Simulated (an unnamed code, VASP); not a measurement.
Zr2N in VASP and in the unnamed code

```xyz
6
Lattice="5.4117 0.0642 -0.0106 0.0642 5.3685 0.0171 -0.0065 0.0104 3.3323" Properties=species:S:1:pos:R:3 pbc="T T T"
Zr    1.6714    1.6245    0.0282
Zr    3.8883    3.7360   -0.0039
Zr    4.3556    1.2107    1.6991
Zr    1.1668    4.2866    1.6414
N     0.0066    0.0266   -0.0011
N     2.7386    2.7768    1.6888
```

Change from the starting cell: kmesh displaced: [1, 1, 1] Gamma-centred.

Alike in both runs: task single point; functional r2SCAN; k mesh 1 × 1 × 1; occupations gaussian, width 0.1 eV; no spin polarisation.

|  | VASP | unnamed code |
| --- | --- | --- |
| version | VASP 6.6.1 | unnamed code |
| potentials or method | VASP PAW PBE potentials, release 64 (Zr_sv, N), cutoff 520 eV | scalar-relativistic, plane waves, PAW |
| valence electrons in the cell | 58 | 58 |

```csv
,VASP,unnamed code,unnamed code less VASP
gap on the k mesh at the Fermi level (eV),0.04,0.04,-0.002
least direct gap on the mesh (eV),0.04,0.04,-0.002
pressure (GPa),9.8,9.7,-0.10
"traceless stress, the component that is largest in VASP (GPa)",10.84,10.77,-0.073
rms of the force components (eV/Å),0.867,0.873,+0.0056
```

VASP's potentials were made for PBE, not for r2SCAN. Atom by atom the forces differ by 0.013 eV/Å (rms over components).

The k mesh is coarse, so the values compare programs but aren't converged.

Run times:

|  | VASP | unnamed code |
| --- | --- | --- |
| wall time | not given | 2.9 s |
| run on | 1 core | 1 thread |
| processor | Intel Xeon 8259CL | AMD EPYC 9R45 (Zen 5) |
| launch command | `mpirun -np 1 vasp_gam > vasp.out` | `dft run input.yaml --threads 1 --pin off --max-ram 2560MiB --backend cpu --events-out ev --progress --plain --runs-dir out` |

Each run was timed once on a shared host, so it is rough. A time includes anything else that the run computed. The unnamed code was a development build. These times show the scale of the cost.
